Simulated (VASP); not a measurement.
Input of a VASP 6.6.1 run:

File INCAR:

```
SYSTEM = Co
  PREC = Accurate
  ENCUT = 600
  EDIFF = 1E-6
  ISMEAR = -1
  SIGMA = 0.05
  LREAL = .False.
  LASPH = .True.
  NELM = 150
  ALGO = Normal
  ISIF = 3
  LWAVE = .False.
  LCHARG = .False.
  ISPIN = 2
  MAGMOM = 2 2 2 2
  LORBIT = 11
  LMAXMIX = 4
  GGA = RE
  IVDW = 12
  IBRION = 2
  NSW = 60
  EDIFFG = -0.01
```

File KPOINTS:

```
regular mesh
0
Gamma
  12 12 4
  0 0 0
```

File POSCAR:

```
Co
1.0
    2.4705617809      0.0000000000      0.0000000000
   -1.2352808905      2.1395692639      0.0000000000
    0.0000000000      0.0000000000      8.0882338000
Co
4
Direct
    0.6666666667      0.3333333333      0.7500000000
    0.0000000000      0.0000000000      0.5000000000
    0.3333333333      0.6666666667      0.2500000000
    0.0000000000      0.0000000000      0.0000000000
```

Potentials or basis: VASP PAW PBE potentials, release 64 (Co).

Command:

```bash
$ cat potpaw_PBE.64/Co/POTCAR > POTCAR
$ mpirun -np 1 vasp_std > vasp.out
```

**Question.** What does it give for the relaxed volume?

**Answer.** 10.47 Å³/atom.

**Question.** Estimate the space group after relaxing (to 0.1 Å).

**Answer.** P6_3/mmc (No. 194).

**Question.** What does it give for the relaxed cell?

**Answer.** a = 2.463 Å, b = 2.463 Å, c = 7.968 Å, α = 90.00°, β = 90.00°, γ = 120.00°.

**Question.** Predict the dispersion energy per atom.

**Answer.** -0.831 eV.

Step by step:
```csv
step,energy change (eV),largest force (eV/Å),pressure (GPa),volume (Å³)
1,0.0000,0.0000,-4.59,42.75
2,-0.0012,0.0000,5.50,40.89
3,-0.0164,0.0000,0.41,41.79
4,-0.0164,0.0000,0.25,41.81
5,-0.0174,0.0000,-0.05,41.87
```

Caveat: the PAW data sets were made with another functional, which shifts forces and pressure a little.

Run time: the revPBE+D3(BJ) cell relaxation behind this (4 atoms in its input) took 21 min on one MPI rank of Intel Xeon 8259CL. The host was shared with other jobs.
